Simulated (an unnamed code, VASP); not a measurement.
**La2Zr2O: VASP beside the unnamed code**

```
La Zr O
1.0
    -1.97386    1.97386    8.15703
     1.97386   -1.97386    8.15703
     1.97386    1.97386   -8.15703
La Zr O
2 2 1
Direct
  0.25000 0.75000 0.50000
  0.75000 0.25000 0.50000
  0.42673 0.42673 0.00000
  0.57327 0.57327 0.00000
  0.00000 0.00000 0.00000
```

Change from the starting cell: species swapped into the Ce2BiO2 type (I4/mmm, No. 139).

Alike in both runs: functional PBE; k mesh 6 × 6 × 6; occupations gaussian, width 0.1 eV; no spin polarisation.

The unnamed code relaxed the structure, and its values are those at the end. VASP's run is a single point on that final structure, the one shown.

|  | VASP | unnamed code |
| --- | --- | --- |
| version | VASP 6.6.1 | unnamed code |
| potentials or method | VASP PAW PBE potentials, release 64 (La, Zr_sv, O) | scalar-relativistic, plane waves, PAW |
| plane-wave cutoff (eV) | 520 | 420 |
| valence electrons in the cell | 52 | 52 |

|  | VASP | unnamed code | unnamed code less VASP |
| --- | --- | --- | --- |
| gap on the k mesh at the Fermi level (eV) | none | none | - |
| pressure (GPa) | 0.0 | 0.0 | -0.03 |
| rms of the force components (eV/Å) | 0.024 | 0.002 | -0.0216 |

A gap of «none» marks a metal or a gap that the smearing closes.

The k mesh is coarse, so the values compare programs but aren't converged. Neither program's run includes spin-orbit coupling.

How long it took:

|  | VASP | unnamed code |
| --- | --- | --- |
| wall time | not given | 130 s |
| run on | 1 core | 1 thread |
| processor | Intel Xeon 6975P-C (Granite Rapids) | Intel Xeon Platinum 8259CL (Skylake/Cascade Lake) |
| launch command | `mpirun -np 1 vasp_std > vasp.out` | `dft run input.yaml --threads 1 --pin off --max-ram 2560MiB --backend cpu --events-out ev --progress --plain --runs-dir out` |

Each time is that of a single run on a shared host, so it is rough. The unnamed code's time covers its whole relaxation, of 15 steps. The unnamed code was a development build.
